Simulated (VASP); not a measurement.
# Be3P (R-3c) in VASP: relaxation of cell and atoms with PBE

Aim: the relaxation of cell and atoms of Be3P with PBE.

All numbers are computed with VASP 6.6.1; they aren't measurements. Logs are shortened: lines on timing, memory, paths and dates and some standing lists are left out, and cuts for length are marked.

## Step 1: The cell of the first run

It takes space group R-3c (No. 167, trigonal). The conventional cell has a = 5.034 Å, b = 5.034 Å, c = 12.712 Å, α = 90.00°, β = 90.00°, γ = 120.00°. Within 2.9 Å of Be (site symmetry 2) lie 2 P at 2.19 Å and 8 Be at 2.20 to 2.86 Å. P (site symmetry -3) has 6 Be at 2.19 Å within 2.9 Å.

## Step 2: Relaxation of cell and atoms, PBE

INCAR

```
SYSTEM = Be3P
PREC = Accurate ; ENCUT = 600
EDIFF = 1E-7 ; ISMEAR = 0
SIGMA = 0.1 ; LREAL = .False.
LASPH = .True. ; NELM = 120
ALGO = Normal ; ISIF = 3
LWAVE = .False. ; LCHARG = .False.
GGA = PE ; IBRION = 2
NSW = 100 ; EDIFFG = -0.01
GGA_COMPAT = .False. ; NELMIN = 4
```

KPOINTS

```
regular mesh
0
Gamma
  12 12 12
  0 0 0
```

POSCAR

```
Be3P
1.0
    2.5171613976      1.4532838105      4.2374090767
   -2.5171613976      1.4532838105      4.2374090767
    0.0000000000     -2.9065676210      4.2374090767
Be P
6 2
Direct
    0.5021663882      0.9978336118      0.2500000000
    0.2500000000      0.5021663882      0.9978336118
    0.9978336118      0.2500000000      0.5021663882
    0.4978336118      0.0021663882      0.7500000000
    0.7500000000      0.4978336118      0.0021663882
    0.0021663882      0.7500000000      0.4978336118
    0.0000000000      0.0000000000      0.0000000000
    0.5000000000      0.5000000000      0.5000000000
```

Potentials or basis: VASP PAW PBE potentials, release 64 (Be, P).

The run is started by

```sh
cat potpaw_PBE.64/Be/POTCAR potpaw_PBE.64/P/POTCAR > POTCAR
mpirun -np 1 vasp_std > vasp.out
```

OUTCAR:

```text
SYSTEM = Be3P
   PREC = Accurate
   ENCUT = 600
   EDIFF = 1E-7
   ISMEAR = 0
   LREAL = .False.
   LASPH = .True.
   NELM = 120
   ISIF = 3
   GGA = PE
   IBRION = 2
   NSW = 100
   EDIFFG = -0.01
   NELMIN = 4

 ion  position               nearest neighbor table
   1  0.502  0.998  0.250-   7 2.19   8 2.19   2 2.20   3 2.20
   2  0.250  0.502  0.998-   7 2.19   8 2.19   1 2.20   3 2.20
   3  0.998  0.250  0.502-   8 2.19   7 2.19   1 2.20   2 2.20
   4  0.498  0.002  0.750-   7 2.19   8 2.19   6 2.20   5 2.20
   5  0.750  0.498  0.002-   7 2.19   8 2.19   4 2.20   6 2.20
   6  0.002  0.750  0.498-   8 2.19   7 2.19   4 2.20   5 2.20
   7  0.000  0.000  0.000-   2 2.19   5 2.19   4 2.19   1 2.19   3 2.19   6 2.19
   8  0.500  0.500  0.500-   3 2.19   6 2.19   4 2.19   1 2.19   5 2.19   2 2.19

  LATTYP: Found a trigonal (rhomboedric) cell.
 ALAT       =     5.1384599851
 COS(alpha) =     0.5200608658

  Lattice vectors:

 A1 = (   2.5171613976,   1.4532838105,   4.2374090767)
 A2 = (  -2.5171613976,   1.4532838105,   4.2374090767)
 A3 = (   0.0000000000,  -2.9065676210,   4.2374090767)

Analysis of symmetry for initial positions (statically):
=====================================================================
 Subroutine PRICEL returns:
 Original cell was already a primitive cell.

 Routine SETGRP: Setting up the symmetry group for a
 trigonal (rhombohedral) supercell.

 Subroutine GETGRP returns: Found 12 space group operations
 (whereof  6 operations were pure point group operations)
 out of a pool of 12 trial point group operations.

The static configuration has the point symmetry S_6 .
 The point group associated with its full space group is D_3d.

Analysis of symmetry for dynamics (positions and initial velocities):
=====================================================================
 Subroutine PRICEL returns:
 Original cell was already a primitive cell.

 Routine SETGRP: Setting up the symmetry group for a
 trigonal (rhombohedral) supercell.

 Subroutine GETGRP returns: Found 12 space group operations
 (whereof  6 operations were pure point group operations)
 out of a pool of 12 trial point group operations.

The dynamic configuration has the point symmetry S_6 .
 The point group associated with its full space group is D_3d.

 Subroutine INISYM returns: Found 12 space group operations
 (whereof  6 operations are pure point group operations),
 and found     1 'primitive' translations

----------------------------------------------------------------------------------------

                                     Primitive cell

  volume of cell :      93.0065

  direct lattice vectors                    reciprocal lattice vectors
     2.517161398  1.453283811  4.237409077     0.198636448  0.114682807  0.078664421
    -2.517161398  1.453283811  4.237409077    -0.198636448  0.114682807  0.078664421
     0.000000000 -2.906567621  4.237409077     0.000000000 -0.229365614  0.078664421

  length of vectors
     5.138459985  5.138459985  5.138459985     0.242480259  0.242480259  0.242480259

  position of ions in fractional coordinates (direct lattice)
     0.502166388  0.997833612  0.250000000
     0.250000000  0.502166388  0.997833612
     0.997833612  0.250000000  0.502166388
     0.497833612  0.002166388  0.750000000
     0.750000000  0.497833612  0.002166388
     0.002166388  0.750000000  0.497833612
     0.000000000  0.000000000  0.000000000
     0.500000000  0.500000000  0.500000000

  ion indices of the primitive-cell ions
   primitive index   ion index
                 1           1
                 2           2
                 3           3
                 4           4
                 5           5
                 6           6
                 7           7
                 8           8

----------------------------------------------------------------------------------------

 KPOINTS: regular mesh

Automatic generation of k-mesh.
 Grid dimensions read from file:
 generate k-points for:   12   12   12

 Generating k-lattice:

  Cartesian coordinates                     Fractional coordinates (reciprocal lattice)
     0.016553037  0.009556901  0.006555368     0.083333333 -0.000000000  0.000000000
    -0.016553037  0.009556901  0.006555368    -0.000000000  0.083333333  0.000000000
     0.000000000 -0.019113801  0.006555368     0.000000000  0.000000000  0.083333333

  Length of vectors
     0.020206688  0.020206688  0.020206688

  Shift w.r.t. Gamma in fractional coordinates (k-lattice)
     0.000000000  0.000000000  0.000000000

 Subroutine IBZKPT returns following result:
 ===========================================

 Found    189 irreducible k-points:

 Following reciprocal coordinates:
            Coordinates               Weight
  0.000000  0.000000  0.000000      1.000000
  0.083333 -0.000000  0.000000      6.000000
  0.166667 -0.000000  0.000000      6.000000
  0.250000 -0.000000  0.000000      6.000000
  0.333333 -0.000000  0.000000      6.000000
  0.416667 -0.000000  0.000000      6.000000
[... 16 lines left out ...]
  0.500000  0.166667  0.000000     12.000000
 -0.416667  0.166667  0.000000     12.000000
 [... further k-points ...]
   k-points           NKPTS =    189   k-points in BZ     NKDIM =    189   number of bands    NBANDS=     16
   number of dos      NEDOS =    301   number of ions     NIONS =      8
   total plane-waves  NPLWV =  74088
   dimension x,y,z NGX =    42 NGY =   42 NGZ =   42
   dimension x,y,z NGXF=    84 NGYF=   84 NGZF=   84
   ions per type =               6   2
   NGX,Y,Z   is equivalent  to a cutoff of  13.59, 13.59, 13.59 a.u.
   NGXF,Y,Z  is equivalent  to a cutoff of  27.18, 27.18, 27.18 a.u.
 SYSTEM =  Be3P
   PREC   = accura    normal or accurate (medium, high low for compatibility)
   ISTART =      0    job   : 0-new  1-cont  2-samecut
   ICHARG =      2    charge: 1-file 2-atom 10-const
   ISPIN  =      1    spin polarized calculation?
   LNONCOLLINEAR =      F non collinear calculations
   LSORBIT =      F    spin-orbit coupling
   LASPH  =      T    aspherical Exc in radial PAW
   ENCUT  =  600.0 eV  44.10 Ry    6.64 a.u.  10.26 10.26 10.26*2*pi/ulx,y,z
   NELM   =    120;   NELMIN=  4; NELMDL= -5     # of ELM steps
   EDIFF  = 0.1E-06   stopping-criterion for ELM
   LREAL  =      F    real-space projection
   EDIFFG = -.1E-01   stopping-criterion for IOM
   NSW    =    100    number of steps for IOM
   IBRION =      2    ionic relax: 0-MD 1-quasi-New 2-CG
   NFREE  =      1    steps in history (QN), initial steepest desc. (CG)
   ISIF   =      3    stress and relaxation
   ISYM   =      2    0-nonsym 1-usesym 2-fastsym
   POTIM  = 0.5000    time-step for ionic-motion
   TEBEG  =    0.0;   TEEND  =   0.0 temperature during run
   PSTRESS=    0.0 pullay stress
   NELECT =      22.0000    total number of electrons
   NUPDOWN=      -1.0000    fix difference up-down
   EMIN   =  10.00;   EMAX   =-10.00  energy-range for DOS
   EFERMI =   0.00;   METHOD = LEGACY
   ISMEAR =     0;   SIGMA  =   0.10  broadening in eV -4-tet -1-fermi 0-gaus
   EFERMI_NEDOS =   21; number of points for ismear=-14 and -15
   IALGO  =     38    algorithm
   IMIX   =      4    mixing-type and parameters
     AMIX     =   0.40;   BMIX     =  1.00
     AMIX_MAG =   1.60;   BMIX_MAG =  1.00
  volume/ion in A,a.u.               =      11.63        78.45
  Fermi-wavevector in a.u.,A,eV,Ry     =   1.012460  1.913273 13.947004  1.025076
  Thomas-Fermi vector in A             =   2.145571
   LORBIT       =      0    0 simple, 1 ext, 2 COOP (PROOUT), +10 PAW based schemes
   GGA     = PE    functional components
   LHFCALC =     F    Hartree Fock is set to
   AEXX    =    0.0000 exact exchange contribution
   IVDW    =     0    specifies the selected vdW correction
   LEPSILON=     F    determine dielectric tensor
   LRPA    =     F    only Hartree local field effects (RPA)
 conjugate gradient relaxation of ions
 non-spin polarized calculation
 Gauss-broadening in eV      SIGMA  =   0.10
  energy-cutoff  :      600.00
  volume of cell :       93.01
 maximum number of plane-waves:      3124
 NGX is ok and might be reduce to    42
   NGX = 21   NGY = 21   NGZ = 21

--------------------------------------- Ionic step        1  -------------------------------------------

 number of electron      22.0000000 magnetization

 Free energy of the ion-electron system (eV)
  ---------------------------------------------------
  ext. energy  EPLUGINS =         0.00000000
  ---------------------------------------------------
  free energy    TOTEN  =       -30.30256596 eV

  energy without entropy =      -30.29032630  energy(sigma->0) =      -30.29644613

------------------------ aborting loop because EDIFF is reached ----------------------------------------

  FORCE on cell =-STRESS in cart. coord.  units (eV):
  Direction    XX          YY          ZZ          XY          YZ          ZX
  --------------------------------------------------------------------------------------
  -------------------------------------------------------------------------------------
  Total        0.1245101      0.1245101      0.4759768      0.0000000      0.0000000      0.0000000
  in kB        2.1448748      2.1448748      8.1994220      0.0000000      0.0000000      0.0000000
  external PRESSURE =       4.1630572 kB  Pullay stress =       0.0000000 kB
[... 279 lines left out ...]
  energy  without entropy=      -30.2944163180  energy(sigma->0) =      -30.30076496

--------------------------------------- Ionic step        8  -------------------------------------------

 number of electron      22.0000000 magnetization

 Free energy of the ion-electron system (eV)
  ---------------------------------------------------
  ext. energy  EPLUGINS =         0.00000000
  ---------------------------------------------------
  free energy    TOTEN  =       -30.30854114 eV

  energy without entropy =      -30.29604830  energy(sigma->0) =      -30.30229472

 E-fermi :   6.1564     XC(G=0): -10.0311

 val. band max:        6.1547731546   @ k =  -0.4167   0.4167   0.2500
 cond. band min:       6.1591822375   @ k =   0.4167   0.0833   0.0000
 fundamental gap:      0.0044090829
 Fermi energy:         6.1563683061

 k-point     1 :       0.0000    0.0000    0.0000
  band No.  band energies     occupation
      1      -7.0193      2.00000
      2      -4.2455      2.00000
      3       0.4566      2.00000
      4       0.4566      2.00000
      5       1.1255      2.00000
      6       2.4785      2.00000
[... 8 lines left out ...]
     15       5.8992      1.99972
     16      11.3151      0.00000
[... 420 lines left out ...]
  band No.  band energies     occupation
      1      -5.8045      2.00000
      2      -5.6209      2.00000
      3      -0.8176      2.00000
      4      -0.4125      2.00000
      5       0.3326      2.00000
      6       1.0700      2.00000
[... 8 lines left out ...]
     15       9.2274      0.00000
     16       9.7166      0.00000

 [... further k-points ...]

------------------------ aborting loop because EDIFF is reached ----------------------------------------

  FORCE on cell =-STRESS in cart. coord.  units (eV):
  Direction    XX          YY          ZZ          XY          YZ          ZX
  --------------------------------------------------------------------------------------
  -------------------------------------------------------------------------------------
  Total        0.0566690      0.0566690      0.0659835      0.0000000     -0.0000000      0.0000000
  in kB        0.9641664      0.9641664      1.1226427      0.0000000     -0.0000000      0.0000000
  external PRESSURE =       1.0169918 kB  Pullay stress =       0.0000000 kB
[... 23 lines left out ...]
  FREE ENERGIE OF THE ION-ELECTRON SYSTEM (eV)
  ---------------------------------------------------
  free  energy   TOTEN  =       -30.3085411446 eV

  energy  without entropy=      -30.2960482971  energy(sigma->0) =      -30.30229472

 reached required accuracy - stopping structural energy minimisation
```

Run time: 28 min. Hardware: 1 thread of Intel Xeon 8259CL, shared host; peak memory 0.48 GiB.

Results:

```yaml
Free_energy: -30.3085 eV
Relaxed_volume: 11.77 Å³/atom
Relaxed_cell: a = 5.226 Å, b = 5.226 Å, c = 5.226 Å, α = 57.10°, β = 57.10°, γ = 57.10°
Space_group_after_relaxing_to_0.1_Å: R-3c (No. 167)
Energy_gained_by_relaxing: 0.7 meV/atom
Ionic_steps: 8
Pressure_after_relaxing: 0.1 GPa
Largest_force_after_relaxing: 0.004 eV/Å
Band_gap_on_the_k_mesh: zero (bands 11 and 12 overlap by 3.00 eV)
```

Forces on the atoms (eV/Å):
```
Be   0.004  0.000  0.000
Be  -0.002  0.003  0.000
Be  -0.002 -0.003  0.000
Be  -0.004  0.000  0.000
Be   0.002 -0.003  0.000
Be   0.002  0.003  0.000
P    0.000  0.000  0.000
P    0.000  0.000  0.000
```

Step by step:
```tsv
step	energy change (eV)	largest force (eV/Å)	pressure (GPa)	volume (Å³)
1	0.0000	0.0228	0.42	93.01
2	-0.0012	0.0013	0.03	93.41
3	-0.0013	0.0124	-0.21	93.68
4	-0.0022	0.0243	-0.15	93.71
5	-0.0035	0.0548	0.01	93.80
6	-0.0037	0.0684	0.08	93.83
7	-0.0045	0.0523	0.09	93.92
8	-0.0060	0.0039	0.10	94.17
```

Final structure:
```
Be P
1.0
     2.49756    1.44196    4.35796
    -2.49756    1.44196    4.35796
     0.00000   -2.88393    4.35796
Be P
6 2
Direct
  0.50356 0.99644 0.25000
  0.25000 0.50356 0.99644
  0.99644 0.25000 0.50356
  0.49644 0.00356 0.75000
  0.75000 0.49644 0.00356
  0.00356 0.75000 0.49644
  0.00000 0.00000 0.00000
  0.50000 0.50000 0.50000
```

Levels at points of the mesh, in eV from the Fermi level:
| k point | band 7 | band 8 | band 9 | band 10 | band 11 | band 12 | band 13 | band 14 | band 15 | band 16 |
| --- | --- | --- | --- | --- | --- | --- | --- | --- | --- | --- |
| (0.00, 0.00, 0.00) | -3.36 | -3.36 | -2.95 | -2.87 | -2.55 | -2.16 | -2.16 | -0.26 | -0.26 | 5.16 |
| (0.50, 0.00, 0.00) | -4.79 | -4.79 | -1.80 | -1.80 | 0.15 | 0.15 | 1.17 | 1.17 | 3.59 | 3.59 |
| (0.50, 0.50, 0.00) | -2.99 | -2.06 | -1.87 | -1.14 | 0.00 | 1.30 | 1.57 | 2.06 | 2.11 | 2.86 |
| (0.50, 0.50, 0.50) | -5.14 | -5.14 | -1.76 | -1.76 | 0.50 | 0.50 | 0.50 | 0.50 | 2.97 | 2.97 |
